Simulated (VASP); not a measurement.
A run of VASP 6.6.1 is set up as follows.

The input INCAR:

```
ALGO = Normal
EDIFF = 1E-6
ENCUT = 500
GGA = PS
GGA_COMPAT = False
ISIF = 2
ISMEAR = 0
LASPH = True
LCHARG = False
LREAL = False
LWAVE = False
NBANDS = 26
NELM = 120
PREC = Accurate
SIGMA = 0.01
```

Contents of KPOINTS:

```
k-points
0
Gamma
  2 2 2
```

File POSCAR:

```
Ga2AsP
1.0
    3.9313280010      0.0000000000      0.0000000000
    0.0000000000      3.9313280010      0.0000000000
    0.0000000000      0.0000000000      5.5531814462
P Ga As
1 2 1
Direct
    0.0000000000      0.0000000000      0.0000000000
    0.0000000000      0.5000000000      0.7585251816
    0.5000000000      0.0000000000      0.2414748184
    0.5000000000      0.5000000000      0.5000000000
```

Potentials or basis: VASP PAW PBE potentials, release 64 (P, Ga_d, As).

The run is started by

```console
$ cat potpaw_PBE.64/P/POTCAR potpaw_PBE.64/Ga_d/POTCAR potpaw_PBE.64/As/POTCAR > POTCAR
$ mpirun -np 1 vasp_std > vasp.out
```

Task: Predict the pressure.

Result: 2.0 GPa.

Task: Estimate the band gap on the k mesh.

Result: 0.96 eV.

Task: Predict the largest force.

Result: 0.025 eV/Å.

Forces on the atoms (eV/Å):
```
P    0.000  0.000  0.000
Ga   0.000  0.000  0.025
Ga   0.000  0.000 -0.025
As   0.000  0.000  0.000
```

Caveat: the k points lie up to 0.80 Å⁻¹ apart; the PAW data sets were made with another functional, which shifts forces and pressure a little. A k mesh can miss the band edges.

Cost: the PBEsol single point behind this (4 atoms in its input) took 17 s on one MPI rank of Intel Xeon (Emerald Rapids). The host was shared, so the time is rough.
